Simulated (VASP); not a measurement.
## MgH2: vibrations by perturbation theory with PBE

Crystal: MgH2.

```
Mg H
1.0
     3.01888    0.00000    0.00000
    -1.50944    2.61443    0.00000
     0.00000    0.00000    5.37330
Mg H
1 2
Direct
  0.00000 0.00000 0.00000
  0.33333 0.66667 0.17342
  0.66667 0.33333 0.82658
```

```
Program                : VASP 6.6.1
Task                   : vibrations by perturbation theory
Functional             : PBE
Potentials or basis    : VASP PAW PBE potentials, release 64 (Mg, H)
Cutoff                 : 520 eV
k mesh                 : 12 × 12 × 6
Occupations            : gaussian, width 0.01 eV
Spin                   : no spin polarisation
Dipole correction      : no
Further INCAR settings : ALGO = Normal; EDIFF = 1e-08; NBANDS = 9; IBRION = 8; NSW = 1
```

```json
{
 "Electronic dielectric tensor (diagonal)": "3.20, 3.20, 2.19",
 "Born charges (mean of the diagonal)": "Mg +1.59; H -0.80 e",
 "Highest phonon frequency at Γ": "1071 cm⁻¹"
}
```

Phonon frequencies in cm⁻¹ (negative: imaginary):
```tsv
q point	frequencies
(0.000, 0.000, 0.000)	0 0 0 821 821 929 1042 1071 1071
```

Electronic dielectric tensor:
```
3.20 0.00 0.00
0.00 3.20 0.00
0.00 0.00 2.19
```

Born effective charge tensors (e):
atom 1, Mg
```
1.95 0.00 0.00
0.00 1.95 0.00
0.00 0.00 0.88
```
atom 2, H
```
-0.98  0.00  0.00
 0.00 -0.98  0.00
 0.00  0.00 -0.44
```
atom 3, H
```
-0.98  0.00  0.00
 0.00 -0.98  0.00
 0.00  0.00 -0.44
```

It took 6.1 min on 1 thread of Intel(R) Xeon(R) Platinum 8375C CPU @ 2.90GHz (Ice Lake), with other jobs on the host, peak memory 0.51 GiB.
